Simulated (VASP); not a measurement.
Input of a VASP 6.6.1 run:

The input INCAR:

```
PREC = Accurate
ENCUT = 750
EDIFF = 1E-6
ISMEAR = 0
SIGMA = 0.15
LREAL = False
LASPH = True
NELM = 120
ALGO = Normal
ISIF = 2
LWAVE = False
LCHARG = True
GGA = PE
LELF = True
LVHAR = True
NBANDS = 18
GGA_COMPAT = False
```

KPOINTS

```
regular mesh
0
Gamma
  5 5 3
```

The input POSCAR:

```
LiGeN
1.0
    4.0464593146      0.0000000035      0.0000000000
   -2.0232296603      3.5043365600      0.0000000000
    0.0000000000      0.0000000000      3.4320742087
Li Ge N
1 1 1
Direct
    0.0000000000      0.0000000000      0.0000000000
    0.6666666667      0.3333333333      0.0000000000
    0.0000000000      0.0000000000      0.5000000000
```

Potentials or basis: VASP PAW PBE potentials, release 64 (Li_sv, Ge_d, N).

The run is started by

```bash
$ cat potpaw_PBE.64/Li_sv/POTCAR potpaw_PBE.64/Ge_d/POTCAR potpaw_PBE.64/N/POTCAR > POTCAR
$ mpirun -np 1 vasp_std > vasp.out
```

(1) What does it give for the pressure?

(2) Predict the band gap on the k mesh.

Answers

(1) 0.0 GPa.

(2) 1.17 eV (least direct gap 1.35 eV).

Caveat: the k points lie up to 0.61 Å⁻¹ apart.

Time and hardware: the PBE single point behind this (3 atoms in its input) took 12 s of wall time on one MPI rank of Intel Xeon 8481C. The host was shared with other jobs, which can slow a run.
